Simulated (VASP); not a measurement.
Here is a VASP 6.6.1 calculation.

Contents of INCAR:

```
SYSTEM = KH2Cl3
PREC = Accurate
ENCUT = 500
EDIFF = 1E-6
ISMEAR = 0
SIGMA = 0.15
LREAL = .False.
LASPH = .True.
NELM = 120
ALGO = Normal
ISIF = 2
LWAVE = .False.
LCHARG = .False.
GGA = PE
NBANDS = 25
GGA_COMPAT = .False.
```

File KPOINTS:

```
regular mesh
0
Gamma
  3 3 3
  0 0 0
```

Contents of POSCAR:

```
KH2Cl3
1.0
    3.3273167927      0.0000000000      0.0000000000
    0.0000000000      1.6115685780     11.6867953830
    0.0000000000     -1.6115685780     11.6867953830
K H Cl
1 2 3
Direct
    0.5000000000      0.2007383179      0.2007383179
    0.0000000000      0.0807301081      0.0807301081
    0.5000000000      0.9277966799      0.9277966799
    0.0000000000      0.7768204556      0.7768204556
    0.0000000000      0.4295664480      0.4295664480
    0.5000000000      0.5843490004      0.5843490004
```

Potentials or basis: VASP PAW PBE potentials, release 64 (K_sv, H, Cl).

Launch:

```console
$ cat potpaw_PBE.64/K_sv/POTCAR potpaw_PBE.64/H/POTCAR potpaw_PBE.64/Cl/POTCAR > POTCAR
$ mpirun -np 1 vasp_std > vasp.out
```

**Question.** What does it give for the band gap on the k mesh?

**Answer.** Zero (bands 16 and 17 overlap by 0.14 eV).

**Question.** Estimate the largest force.

**Answer.** 0.011 eV/Å.

**Question.** Estimate the pressure.

**Answer.** 0.2 GPa.

Forces in eV/Å, atoms in the order of the input:
```
K    0.000  0.000 -0.011
H    0.000  0.000 -0.004
H    0.000  0.000  0.008
Cl   0.000  0.000  0.006
Cl   0.000  0.000  0.001
Cl   0.000  0.000  0.001
```

Caveat: the k points lie up to 0.66 Å⁻¹ apart; semilocal functionals underestimate gaps, and a narrow one can read as zero.

Run time: the PBE single point behind this (6 atoms in its input) took 2.8 min of wall time on one MPI rank of Intel Xeon 8481C. The host was shared with other jobs.
